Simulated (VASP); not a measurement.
# MnS (P1) in VASP: notebook

Runs on MnS. Level: PBEsol+U. Tasks: single point.

Program: VASP 6.6.1. These are calculated values, not measurements. Logs are shortened: lines on timing, memory, paths and dates and some standing lists are left out, and cuts for length are marked.

## Step 1: The cell of the first run

The typed cell holds 2 atoms: a = 3.010 Å, b = 3.060 Å, c = 3.034 Å, α = 89.89°, β = 90.09°, γ = 87.96°.

## Step 2: Single point, PBEsol+U, collinear spin, ferromagnetic start

The input, INCAR:

```
PREC = Accurate
ENCUT = 680
EDIFF = 1E-6
ISMEAR = 1
SIGMA = 0.1
LREAL = False
LASPH = True
NELM = 200
ALGO = Normal
ISIF = 2
LWAVE = False
LCHARG = False
ISPIN = 2
MAGMOM = 5.2 0
LORBIT = 11
LMAXMIX = 4
LDAU = True
LDAUTYPE = 1
LDAUL = 2 -1
LDAUU = 2.9 0
LDAUJ = 0.9 0
LDAUPRINT = 1
GGA = PS
NBANDS = 22
GGA_COMPAT = False
```

The input, KPOINTS:

```
regular mesh
0
Gamma
  7 6 7
```

The input, POSCAR:

```
MnS
1.0
    3.0095500000      0.0539100000     -0.0023200000
    0.0539100000      3.0596700000      0.0029700000
   -0.0023200000      0.0029700000      3.0339900000
Mn S
1 1
Direct
    0.4919700000      0.4549900000      0.4945000000
    0.9984976140      0.0274528670      0.0065251979
```

Potentials or basis: VASP PAW PBE potentials, release 64 (Mn_sv, S).

Command:

```sh
> cat potpaw_PBE.64/Mn_sv/POTCAR potpaw_PBE.64/S/POTCAR > POTCAR
> mpirun -np 1 vasp_std > vasp.out
```

OUTCAR:

```text
PREC = Accurate
   ENCUT = 680
   EDIFF = 1E-6
   ISMEAR = 1
   LREAL = False
   LASPH = True
   NELM = 200
   ISIF = 2
   ISPIN = 2
   LORBIT = 11
   GGA = PS

 ion  position               nearest neighbor table
   1  0.492  0.455  0.495-   2 2.47   2 2.50   2 2.51   2 2.54   2 2.70   2 2.74   2 2.79
   2  0.998  0.027  0.007-   1 2.47   1 2.50   1 2.51   1 2.54   1 2.70   1 2.74   1 2.79

  LATTYP: Found a triclinic cell.
 ALAT       =     4.2154986622
 B/A-ratio  =     0.7140397711
 C/A-ratio  =     0.7197232365
 COS(alpha) =     0.0015177687
 COS(beta)  =     0.0024890164
 COS(gamma) =     0.6882544376

  Lattice vectors:

 A1 = (  -2.9556400000,   3.0057600000,   0.0052900000)
 A2 = (  -3.0095500000,  -0.0539100000,   0.0023200000)
 A3 = (  -0.0023200000,   0.0029700000,   3.0339900000)

Analysis of symmetry for initial positions (statically):
=====================================================================
 Subroutine PRICEL returns:
 Original cell was already a primitive cell.

 Routine SETGRP: Setting up the symmetry group for a
 triclinic supercell.

 Subroutine GETGRP returns: Found  1 space group operations
 (whereof  1 operations were pure point group operations)
 out of a pool of  2 trial point group operations.

The static configuration has the point symmetry C_1 .

Analysis of symmetry for dynamics (positions and initial velocities):
=====================================================================
 Subroutine PRICEL returns:
 Original cell was already a primitive cell.

 Routine SETGRP: Setting up the symmetry group for a
 triclinic supercell.

 Subroutine GETGRP returns: Found  1 space group operations
 (whereof  1 operations were pure point group operations)
 out of a pool of  2 trial point group operations.

The dynamic configuration has the point symmetry C_1 .

Analysis of structural, dynamic, and magnetic symmetry:
=====================================================================
 Subroutine PRICEL returns:
 Original cell was already a primitive cell.

 Routine SETGRP: Setting up the symmetry group for a
 triclinic supercell.

 Subroutine GETGRP returns: Found  1 space group operations
 (whereof  1 operations were pure point group operations)
 out of a pool of  2 trial point group operations.

The overall configuration has the point symmetry C_1 .

 Subroutine INISYM returns: Found  1 space group operations
 (whereof  1 operations are pure point group operations),
 and found     1 'primitive' translations

----------------------------------------------------------------------------------------

                                     Primitive cell

  volume of cell :      27.9288

  direct lattice vectors                    reciprocal lattice vectors
     3.009550000  0.053910000 -0.002320000     0.332380700 -0.005856650  0.000259895
     0.053910000  3.059670000  0.002970000    -0.005856650  0.326936139 -0.000324519
    -0.002320000  0.002970000  3.033990000     0.000259895 -0.000324519  0.329599493

  length of vectors
     3.010033700  3.060146339  3.033992341     0.332432395  0.326988753  0.329599756

  position of ions in fractional coordinates (direct lattice)
     0.491970000  0.454990000  0.494500000
     0.998497614  0.027452867  0.006525198

  ion indices of the primitive-cell ions
   primitive index   ion index
                 1           1
                 2           2

----------------------------------------------------------------------------------------

 KPOINTS: regular mesh

Automatic generation of k-mesh.
 Grid dimensions read from file:
 generate k-points for:    7    6    7

 Generating k-lattice:
[... 65 lines left out ...]
   NSW    =      0    number of steps for IOM
   IBRION =     -1    ionic relax: 0-MD 1-quasi-New 2-CG
   NFREE  =      0    steps in history (QN), initial steepest desc. (CG)
   ISIF   =      2    stress and relaxation
   ISYM   =      2    0-nonsym 1-usesym 2-fastsym
   POTIM  = 0.5000    time-step for ionic-motion
   TEBEG  =    0.0;   TEEND  =   0.0 temperature during run
   PSTRESS=    0.0 pullay stress
   NELECT =      21.0000    total number of electrons
   NUPDOWN=      -1.0000    fix difference up-down
   EMIN   =  10.00;   EMAX   =-10.00  energy-range for DOS
   EFERMI =   0.00;   METHOD = LEGACY
   ISMEAR =     1;   SIGMA  =   0.10  broadening in eV -4-tet -1-fermi 0-gaus
   EFERMI_NEDOS =   21; number of points for ismear=-14 and -15
   IALGO  =     38    algorithm
   IMIX   =      4    mixing-type and parameters
     AMIX     =   0.40;   BMIX     =  1.00
     AMIX_MAG =   1.60;   BMIX_MAG =  1.00
  volume/ion in A,a.u.               =      13.96        94.24
  Fermi-wavevector in a.u.,A,eV,Ry     =   1.488665  2.813170 30.152206  2.216125
  Thomas-Fermi vector in A             =   2.601671
   LORBIT       =     11    0 simple, 1 ext, 2 COOP (PROOUT), +10 PAW based schemes
 LDA+U is selected, type is set to LDAUTYPE =  1
   angular momentum for each species LDAUL =     2   -1
   U (eV)           for each species LDAUU =   2.9  0.0
   J (eV)           for each species LDAUJ =   0.9  0.0
   GGA     = PS    functional components
   LHFCALC =     F    Hartree Fock is set to
   AEXX    =    0.0000 exact exchange contribution
   IVDW    =     0    specifies the selected vdW correction
   LEPSILON=     F    determine dielectric tensor
   LRPA    =     F    only Hartree local field effects (RPA)
 spin polarized calculation
 Methfessel and Paxton  Order N= 1 SIGMA  =   0.10
  energy-cutoff  :      680.00
  volume of cell :       27.93
 maximum number of plane-waves:      1141
 NGX is ok and might be reduce to    28

atom =   1  type =  1  l = 2

 onsite density matrix

spin component  1

  0.8512 -0.0005 -0.0004 -0.0044 -0.0007
 -0.0005  0.8517  0.0005  0.0073 -0.0007
 -0.0004  0.0005  0.8591  0.0000  0.0009
 -0.0044  0.0073  0.0000  0.8304  0.0001
 -0.0007 -0.0007  0.0009  0.0001  0.8571

spin component  2

  0.0664  0.0006 -0.0001  0.0029  0.0004
  0.0006  0.0678  0.0004 -0.0037 -0.0004
 -0.0001  0.0004  0.1438 -0.0001 -0.0096
  0.0029 -0.0037 -0.0001  0.0817 -0.0003
  0.0004 -0.0004 -0.0096 -0.0003  0.1545

 occupancies and eigenvectors

  o =  0.0651  v =  0.0000  0.0000  0.0000  0.0000  0.0000  0.8070 -0.5314  0.0024 -0.2575 -0.0065      0.0000  0.0000  0.0000  0.0000  0.0000  0.0000  0.0000  0.0000  0.0000  0.0000
  o =  0.0677  v =  0.0000  0.0000  0.0000  0.0000  0.0000 -0.5688 -0.8167  0.0035 -0.0969 -0.0013      0.0000  0.0000  0.0000  0.0000  0.0000  0.0000  0.0000  0.0000  0.0000  0.0000
  o =  0.0831  v =  0.0000  0.0000  0.0000  0.0000  0.0000 -0.1588  0.2247 -0.0032 -0.9614 -0.0019      0.0000  0.0000  0.0000  0.0000  0.0000  0.0000  0.0000  0.0000  0.0000  0.0000
  o =  0.1382  v =  0.0000  0.0000  0.0000  0.0000  0.0000  0.0018  0.0021  0.8624 -0.0037  0.5062      0.0000  0.0000  0.0000  0.0000  0.0000  0.0000  0.0000  0.0000  0.0000  0.0000
  o =  0.1602  v =  0.0000  0.0000  0.0000  0.0000  0.0000 -0.0039  0.0060  0.5062  0.0020 -0.8624      0.0000  0.0000  0.0000  0.0000  0.0000  0.0000  0.0000  0.0000  0.0000  0.0000
  o =  0.8274  v = -0.1674  0.2823 -0.0062 -0.9446  0.0079  0.0000  0.0000  0.0000  0.0000  0.0000      0.0000  0.0000  0.0000  0.0000  0.0000  0.0000  0.0000  0.0000  0.0000  0.0000
  o =  0.8508  v = -0.8439 -0.5142  0.0089 -0.0055 -0.1529  0.0000  0.0000  0.0000  0.0000  0.0000      0.0000  0.0000  0.0000  0.0000  0.0000  0.0000  0.0000  0.0000  0.0000  0.0000
  o =  0.8548  v =  0.5013 -0.7743  0.1584 -0.3224 -0.1421  0.0000  0.0000  0.0000  0.0000  0.0000      0.0000  0.0000  0.0000  0.0000  0.0000  0.0000  0.0000  0.0000  0.0000  0.0000
  o =  0.8570  v = -0.0279 -0.2308 -0.3304 -0.0542  0.9132  0.0000  0.0000  0.0000  0.0000  0.0000      0.0000  0.0000  0.0000  0.0000  0.0000  0.0000  0.0000  0.0000  0.0000  0.0000
  o =  0.8595  v = -0.0883  0.0566  0.9304  0.0294  0.3500  0.0000  0.0000  0.0000  0.0000  0.0000      0.0000  0.0000  0.0000  0.0000  0.0000  0.0000  0.0000  0.0000  0.0000  0.0000

 number of electron      21.0000002 magnetization       3.9654963

 Free energy of the ion-electron system (eV)
  ---------------------------------------------------
  ext. energy  EPLUGINS =         0.00000000
  ---------------------------------------------------
  free energy    TOTEN  =       -12.99562857 eV

  energy without entropy =      -12.99452756  energy(sigma->0) =      -12.99526156

 E-fermi :  10.7158     XC(G=0): -12.1518

 val. band max:       10.7143948438   @ k =   0.4286   0.1667   0.2857
 cond. band min:      10.7161419709   @ k =  -0.4286   0.5000   0.2857
 fundamental gap:      0.0017471271
 Fermi energy:        10.7157522679

 spin component 1

 k-point     1 :       0.0000    0.0000    0.0000
  band No.  band energies     occupation
      1     -70.4826      1.00000
      2     -39.3668      1.00000
      3     -39.3551      1.00000
      4     -39.3178      1.00000
      5      -5.3942      1.00000
      6       5.8900      1.00000
[... 1193 lines left out ...]
     21      29.2799      0.00000
     22      30.9894      0.00000

 [... further k-points ...]

------------------------ aborting loop because EDIFF is reached ----------------------------------------

  FORCE on cell =-STRESS in cart. coord.  units (eV):
  Direction    XX          YY          ZZ          XY          YZ          ZX
  --------------------------------------------------------------------------------------
  -------------------------------------------------------------------------------------
  Total        1.4793240      1.1404829      1.3120144      0.0777047      0.1097964     -0.0052364
  in kB       84.8635831     65.4254677     75.2656222      4.4576416      6.2986329     -0.3003956
  external PRESSURE =      75.1848910 kB  Pullay stress =       0.0000000 kB

 VOLUME and BASIS-vectors are now :
 -----------------------------------------------------------------------------
  energy-cutoff  :      680.00
  volume of cell :       27.93
      direct lattice vectors                 reciprocal lattice vectors
     3.009550000  0.053910000 -0.002320000     0.332380700 -0.005856650  0.000259895
     0.053910000  3.059670000  0.002970000    -0.005856650  0.326936139 -0.000324519
    -0.002320000  0.002970000  3.033990000     0.000259895 -0.000324519  0.329599493

 POSITION                                       TOTAL-FORCE (eV/Angst)
 -----------------------------------------------------------------------------------
      1.50399      1.42011      1.50052        -0.081637      0.272795      0.064007
      3.00649      0.13785      0.01756         0.081637     -0.272795     -0.064007
 -----------------------------------------------------------------------------------
    total drift:                               -0.000405     -0.000242     -0.000366

  FREE ENERGIE OF THE ION-ELECTRON SYSTEM (eV)
  ---------------------------------------------------
  free  energy   TOTEN  =       -12.9956285660 eV

  energy  without entropy=      -12.9945275587  energy(sigma->0) =      -12.99526156

 total charge

# of ion       s       p       d       tot
------------------------------------------
    1        2.137   6.020   4.739  12.895
    2        1.362   2.326   0.000   3.687
--------------------------------------------------
tot          3.498   8.346   4.739  16.583

 magnetization (x)

# of ion       s       p       d       tot
------------------------------------------
    1        0.012   0.017   3.722   3.751
    2        0.028  -0.091   0.000  -0.064
--------------------------------------------------
tot          0.040  -0.074   3.722   3.688
```

Run time: 4.4 min. Hardware: 1 thread of Intel Xeon Platinum 8259CL at 2.50GHz (Skylake/Cascade Lake), shared host; peak memory 0.32 GiB.

What came out:

| Item | Value |
| --- | --- |
| Free energy | -12.9956 eV |
| Pressure | 7.5 GPa |
| Largest force | 0.292 eV/Å |
| Net moment | 3.97 μB per cell |
| Site moments | Mn +3.75; S -0.06 μB |
| Valence electrons inside the program's atomic spheres | Mn 12.89; S 3.69 |

Forces on the atoms (eV/Å):
```
Mn  -0.082  0.273  0.064
S    0.082 -0.273 -0.064
```

Stress tensor (GPa, compression positive):
```
 8.49  0.45 -0.03
 0.45  6.54  0.63
-0.03  0.63  7.53
```

Levels at points of the mesh, in eV from the Fermi level:
Spin up:
| k point | band 11 | band 12 | band 13 | band 14 | band 15 | band 16 |
| --- | --- | --- | --- | --- | --- | --- |
| (0.00, 0.00, 0.00) | -1.76 | -1.73 | -1.51 | 2.17 | 6.31 | 6.69 |
| (0.00, 0.50, 0.00) | -2.26 | 0.83 | 0.88 | 5.08 | 6.38 | 8.01 |
Spin down:
| k point | band 6 | band 7 | band 8 | band 9 | band 10 | band 11 | band 12 | band 13 |
| --- | --- | --- | --- | --- | --- | --- | --- | --- |
| (0.00, 0.00, 0.00) | -2.51 | -1.97 | -1.77 | -1.04 | -0.29 | 2.07 | 2.30 | 2.32 |
| (0.00, 0.50, 0.00) | -8.32 | -2.21 | -2.07 | -0.13 | 2.31 | 2.53 | 3.78 | 3.80 |

Eigenvalues of the final occupation matrices:
| site | spin | trace | eigenvalues |
| --- | --- | --- | --- |
| site 1 d | 1 | 4.25 | 0.83 0.85 0.85 0.86 0.86 |
| site 1 d | 2 | 0.51 | 0.07 0.07 0.08 0.14 0.16 |

Caveat: the cell stands under pressure; the PAW data sets were made with another functional, which shifts forces and pressure a little; a cell with one magnetic atom can't hold antiferromagnetic order, which such compounds often take. The state reached can hang on the start; a lower one may exist.

## Step 3: Single point, PBEsol+U, collinear spin, ferromagnetic start

The input, INCAR:

```
SYSTEM = MnS
ALGO = Normal ; EDIFF = 1E-6
ENCUT = 680 ; GGA = PS
GGA_COMPAT = .FALSE. ; ISIF = 2
ISMEAR = 1 ; ISPIN = 2
LASPH = .TRUE. ; LCHARG = .FALSE.
LDAU = .TRUE. ; LDAUJ = 0.9 0
LDAUL = 2 -1 ; LDAUPRINT = 1
LDAUTYPE = 1 ; LDAUU = 2.9 0
LMAXMIX = 4 ; LORBIT = 11
LREAL = .FALSE. ; LWAVE = .FALSE.
MAGMOM = 5.2 0 ; NBANDS = 22
NELM = 200 ; PREC = Accurate
SIGMA = 0.1
```

The input, KPOINTS:

```
k-points
0
G
  7 6 7
  0 0 0
```

POSCAR: that of step 2 with these lines changed.

```diff
@@ -9,2 +9,2 @@
     0.4919700000      0.4549900000      0.4945000000
-    0.9984976140      0.0274528670      0.0065251979
+    0.9901880965      0.0275992832      0.0065187005
```

Potentials or basis: VASP PAW PBE potentials, release 64 (Mn_sv, S).

Command:

```sh
> cat potpaw_PBE.64/Mn_sv/POTCAR potpaw_PBE.64/S/POTCAR > POTCAR
> mpirun -np 1 vasp_std > vasp.out
```

Wall time 8.6 min (1 thread of AMD EPYC, shared host); peak memory 0.28 GiB.

It converged, with:

* Free energy: -12.9930 eV
* Pressure: 7.7 GPa
* Largest force: 0.325 eV/Å
* Net moment: 3.97 μB per cell
* Site moments: Mn +3.76; S -0.06 μB
* Valence electrons inside the program's atomic spheres: Mn 12.89; S 3.69

Forces on the atoms (eV/Å):
```
Mn  -0.131  0.290  0.064
S    0.131 -0.290 -0.064
```

Stress tensor (GPa, compression positive):
```
 8.69 -0.02 -0.13
-0.02  6.71  0.64
-0.13  0.64  7.69
```

Levels at points of the mesh, in eV from the Fermi level:
Spin up:
```
           k point  band 11  band 12  band 13  band 14  band 15  band 16
(0.00, 0.00, 0.00)    -1.76    -1.73    -1.52     2.16     6.31     6.69
(0.00, 0.50, 0.00)    -2.27     0.83     0.89     5.07     6.37     8.00
```
Spin down:
```csv
k point,band 7,band 8,band 9,band 10,band 11,band 12
"(0.00, 0.00, 0.00)",-1.97,-1.78,-1.05,-0.29,2.06,2.29
"(0.00, 0.50, 0.00)",-2.21,-2.07,-0.13,2.31,2.54,3.78
```

Eigenvalues of the final occupation matrices:
| site | spin | trace | eigenvalues |
| --- | --- | --- | --- |
| site 1 d | 1 | 4.25 | 0.83 0.85 0.86 0.86 0.86 |
| site 1 d | 2 | 0.51 | 0.06 0.07 0.08 0.14 0.16 |

Caveat: the cell stands under pressure; the PAW data sets were made with another functional, which shifts forces and pressure a little; a cell with one magnetic atom can't hold antiferromagnetic order, which such compounds often take.
